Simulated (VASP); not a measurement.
Set up this calculation in VASP 6.6.1, as the native input.

```
Task                   : single point
Functional             : LDA
Potentials or basis    : VASP PAW LDA potentials, release 64 (Ti_sv, O)
Cutoff                 : 600 eV
k mesh                 : 7 × 7 × 6
Occupations            : gaussian, width 0.05 eV
Spin                   : no spin polarisation
Hubbard terms          : Ti d U = 1.0 eV
Dipole correction      : no
Further INCAR settings : ALGO = Normal; EDIFF = 1e-06; NBANDS = 16
```

The structure of TiO lies in POSCAR:

```
TiO
1.0
    3.0094341500      0.0000000000      0.0000000000
   -1.5047170800      2.6062464300      0.0000000000
    0.0000000000      0.0000000000      2.9370586300
Ti O
1 1
Direct
    0.0000000000      0.0000000000      0.0000000000
    0.6666666667      0.3333333333      0.5000000000
```

These files were run (other wordings do the same):

INCAR

```
PREC = Accurate
ENCUT = 600
EDIFF = 1E-6
ISMEAR = 0
SIGMA = 0.05
LREAL = False
LASPH = True
NELM = 200
ALGO = Normal
ISIF = 2
LWAVE = False
LCHARG = True
LMAXMIX = 4
LDAU = True
LDAUTYPE = 2
LDAUL = 2 -1
LDAUU = 1 0
LDAUJ = 0 0
LDAUPRINT = 1
GGA = CA
LELF = True
LVHAR = True
NBANDS = 16
GGA_COMPAT = False
```

KPOINTS

```
Automatic mesh
0
Gamma
  7 7 6
```

Potentials or basis: VASP PAW LDA potentials, release 64 (Ti_sv, O).

Run with:

```sh
$ cat potpaw_LDA.64/Ti_sv/POTCAR potpaw_LDA.64/O/POTCAR > POTCAR
$ mpirun -np 1 vasp_std > vasp.out
```

It gave:

| Quantity | Value |
| --- | --- |
| Pressure | -36.6 GPa |
| Band gap on the k mesh | zero (filled and empty bands overlap) |

Caveat: the cell stands under tension; U without spin polarisation on a metal has little footing.

Run time: 8.5 s on 1 thread of Intel(R) Xeon(R) Processor (Emerald Rapids) (shared host), peak memory 0.13 GiB.
